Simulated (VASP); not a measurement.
**Al5In3Sb5As3 (an interface model): single point with PBEsol**

Al5In3Sb5As3 (an interface model):

```xyz
16
Lattice="3.0437 3.0437 0.0000 -3.0437 3.0437 0.0000 0.0000 0.0000 24.6552" Properties=species:S:1:pos:R:3 pbc="T T T"
In    0.0000    0.0000    0.0000
In    0.0000    0.0000    6.0873
In    0.0000    3.0437    3.0437
Al    0.0000    0.0000   12.2358
Al    0.0000    0.0000   18.4455
Al    0.0000    3.0437    9.1310
Al    0.0000    3.0437   15.3407
Al    0.0000    3.0437   21.5504
As    1.5218    1.5218    1.5218
As    1.5218    1.5218    7.6092
As   -1.5218    1.5218    4.5655
Sb    1.5218    1.5218   13.7883
Sb    1.5218    1.5218   19.9979
Sb   -1.5218    1.5218   10.6834
Sb   -1.5218    1.5218   16.8931
Sb   -1.5218    1.5218   23.1028
```

```json
{"Program": "VASP 6.6.1", "Task": "single point", "Functional": "PBEsol", "Potentials or basis": "VASP PAW PBE potentials, release 64 (In_d, Al, As, Sb)", "Cutoff": "400 eV", "k mesh": "6 × 6 × 1", "Occupations": "fermi-dirac, width 0.05 eV", "Spin": "no spin polarisation", "Dipole correction": "no", "Further INCAR settings": "ALGO = Normal; EDIFF = 1e-06; NBANDS = 61"}
```

* Pressure: 0.8 GPa
* Largest force: 1.195 eV/Å
* Band gap on the k mesh: 0.64 eV

Forces in eV/Å, atoms in the order of the input:
```
In   0.000  0.000  1.172
In   0.000  0.000  0.027
In   0.000  0.000  0.017
Al   0.000  0.000 -0.011
Al   0.000  0.000  0.001
Al   0.000  0.000 -1.002
Al   0.000  0.000 -0.001
Al   0.000  0.000  0.001
As   0.000  0.000  0.065
As   0.000  0.000  0.998
As   0.000  0.000 -0.005
Sb   0.000  0.000  0.002
Sb   0.000  0.000 -0.002
Sb   0.000  0.000 -0.064
Sb   0.000  0.000 -0.001
Sb   0.000  0.000 -1.195
```

Stress tensor (GPa, compression positive):
```
 1.03 -0.14  0.00
-0.14  1.03  0.00
 0.00  0.00  0.36
```

Levels at points of the mesh, in eV from the valence-band top:
```
           k point  band 44  band 45  band 46  band 47  band 48  band 49  band 50  band 51
(0.00, 0.00, 0.00)    -0.54    -0.10    -0.04     0.00     0.64     1.13     1.24     1.39
(0.50, 0.00, 0.00)    -0.98    -0.96    -0.94    -0.77     0.95     1.14     1.84     1.98
(0.00, 0.50, 0.00)    -0.98    -0.96    -0.95    -0.92     0.92     1.17     1.85     1.97
(0.50, 0.50, 0.00)    -2.33    -2.32    -2.32    -2.32     1.06     1.15     1.40     1.43
```

Run time: 10 min on 1 thread of Oxide Virtual Turin-like Processor, on a shared host, peak memory 0.49 GiB.

Caveat: semilocal functionals underestimate gaps, and a narrow one can read as zero; the PAW data sets were made with another functional, which shifts forces and pressure a little; spin-orbit coupling is left out, which moves the levels of the heavy elements.
